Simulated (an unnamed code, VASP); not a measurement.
**One calculation of Bi2Te3, two programs**

```xyz
5
Lattice="2.1930 1.2661 10.1657 -2.1930 1.2661 10.1657 0.0000 -2.5323 10.1657" Properties=species:S:1:pos:R:3 pbc="T T T"
Bi    0.0000    0.0000   12.1988
Bi    0.0000    0.0000   18.2982
Te    0.0000    0.0000    0.0000
Te    0.0000    0.0000    6.3891
Te    0.0000    0.0000   24.1079
```

Alike in both runs: task relaxation of cell and atoms; functional PBEsol; k mesh 6 × 6 × 6; no spin polarisation.

|  | VASP | unnamed code |
| --- | --- | --- |
| version | VASP 6.6.1 | unnamed code |
| potentials or method | VASP PAW PBE potentials, release 64 (Bi_d, Te), cutoff 600 eV | plane waves, PAW |
| occupations | gaussian, width 0.01 eV | fixed |
| valence electrons in the cell | 48 | 78 |

The unnamed code gave:

| Item | Value |
| --- | --- |
| gap on the k mesh at the Fermi level, each at its own relaxed structure (eV) | 0.22 |
| relaxed volume (Å³/atom) | 33.58 |
| relaxed length of the cell vector where the two differ most in proportion (Å) | 10.416 |

**Question.** Which values does VASP return?

**Answer.** gap on the k mesh at the Fermi level, each at its own relaxed structure (eV): 0.22; relaxed volume (Å³/atom): 33.52; relaxed length of the cell vector where the two differ most in proportion (Å): 10.429.

VASP's potentials were made for PBE, not for PBEsol. VASP's potentials hold 48 valence electrons a cell and the unnamed code's 78, so a difference there can come from the potentials and not from the codes.

Neither program's run includes spin-orbit coupling.
